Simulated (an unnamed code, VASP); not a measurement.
**Two plane-wave programs on AlIn3Sb2**

```
Al In Sb
1.0
     5.92603    0.00000    0.00000
    -2.96302    5.13209    0.00000
     0.00000    0.00000    5.84612
Al In Sb
1 3 2
Direct
  0.00000 0.00000 0.50000
  0.50000 0.00000 0.00000
  0.00000 0.50000 0.00000
  0.50000 0.50000 0.00000
  0.33333 0.66667 0.50000
  0.66667 0.33333 0.50000
```

Alike in both runs: functional PBE; k mesh 6 × 6 × 8; occupations gaussian, width 0.1 eV; no spin polarisation.

The unnamed code relaxed the structure, and its values are those at the end. VASP's run is a single point on that final structure, the one shown.

```csv
,VASP,unnamed code
version,VASP 6.6.1,unnamed code
potentials or method,"VASP PAW PBE potentials, release 64 (Al, In_d, Sb)","scalar-relativistic, plane waves, PAW"
plane-wave cutoff (eV),520,420
valence electrons in the cell,52,72
```

|  | VASP | unnamed code | unnamed code less VASP |
| --- | --- | --- | --- |
| gap on the k mesh at the Fermi level (eV) | none | none | - |
| pressure (GPa) | 0.0 | 0.0 | +0.03 |

A gap of «none» marks a metal or a gap that the smearing closes. VASP's potentials hold 52 valence electrons a cell and the unnamed code's 72, so a difference there can come from the potentials and not from the codes.

Spin-orbit coupling is off throughout.

Run times:

|  | unnamed code | VASP |
| --- | --- | --- |
| wall time | 80 s | not given |
| run on | 1 thread | 1 core |
| processor | AMD EPYC 7R43 (Zen 3) | Intel Xeon 8259CL |
| launch command | `dft run input.yaml --threads 1 --pin off --max-ram 2560MiB --backend cpu --events-out ev --progress --plain --runs-dir out` | `mpirun -np 1 vasp_std > vasp.out` |

Each run was timed once on a host shared with other jobs, which can slow it. The unnamed code's time covers its whole relaxation, of 4 steps. The unnamed code was a development build. These times show the scale of the cost.
